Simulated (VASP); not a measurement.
A run of VASP 6.6.1 is set up as follows.

The input INCAR:

```
SYSTEM = ZnCd3Se2S2
  ALGO = Normal
  EDIFF = 1E-6
  EDIFFG = -0.01
  ENCUT = 600
  GGA = PE
  IBRION = 2
  ISIF = 3
  ISMEAR = 0
  LASPH = .True.
  LCHARG = .False.
  LREAL = Auto
  LUSENCCL = .False.
  LWAVE = .False.
  NELM = 100
  NSW = 100
  PREC = Accurate
  SIGMA = 0.02
```

Contents of KPOINTS:

```
k-points
0
Gamma
  4 4 4
  0 0 0
```

File POSCAR:

```
ZnCd3Se2S2
1.0
    8.4440172412      0.0000000000      0.0000000000
    0.0000000000      7.2662741904      0.0000000000
    0.0000000000      0.0000000000      6.8296249263
Zn Cd Se S
2 6 4 4
Direct
    0.5000000000      0.1606673348      0.5062441186
    0.0000000000      0.8393326652      0.0062441186
    0.2510019844      0.6785769664      0.4914100579
    0.7489980156      0.6785769664      0.4914100579
    0.0000000000      0.1517888447      0.5068927728
    0.5000000000      0.8482111553      0.0068927728
    0.2489980156      0.3214230336      0.9914100579
    0.7510019844      0.3214230336      0.9914100579
    0.7384351288      0.3241335538      0.3835578891
    0.2615648712      0.3241335538      0.3835578891
    0.2384351288      0.6758664462      0.8835578891
    0.7615648712      0.6758664462      0.8835578891
    0.0000000000      0.8302355505      0.3530020217
    0.5000000000      0.8561468351      0.3839251929
    0.5000000000      0.1697644495      0.8530020217
    0.0000000000      0.1438531649      0.8839251929
```

Potentials or basis: VASP PAW PBE potentials, release 64 (Zn, Cd, Se, S).

Command:

```sh
$ cat potpaw_PBE.64/Zn/POTCAR potpaw_PBE.64/Cd/POTCAR potpaw_PBE.64/Se/POTCAR potpaw_PBE.64/S/POTCAR > POTCAR
$ mpirun -np 1 vasp_std > vasp.out
```

(1) Predict the relaxed cell.

(2) What does it give for the band gap on the k mesh?

(3) What does it give for the space group after relaxing (to 0.1 Å)?

Answers

(1) a = 8.430 Å, b = 7.284 Å, c = 6.855 Å, α = 90.00°, β = 90.00°, γ = 90.00°.

(2) 0.92 eV.

(3) Pmn2_1 (No. 31).

Timing: the PBE cell relaxation behind this (16 atoms in its input) took 31 min of wall time on one NVIDIA H100 GPU, with one MPI rank of Intel Xeon Platinum 8481C (Sapphire Rapids). The host and GPU were shared with other jobs, which can slow a run.
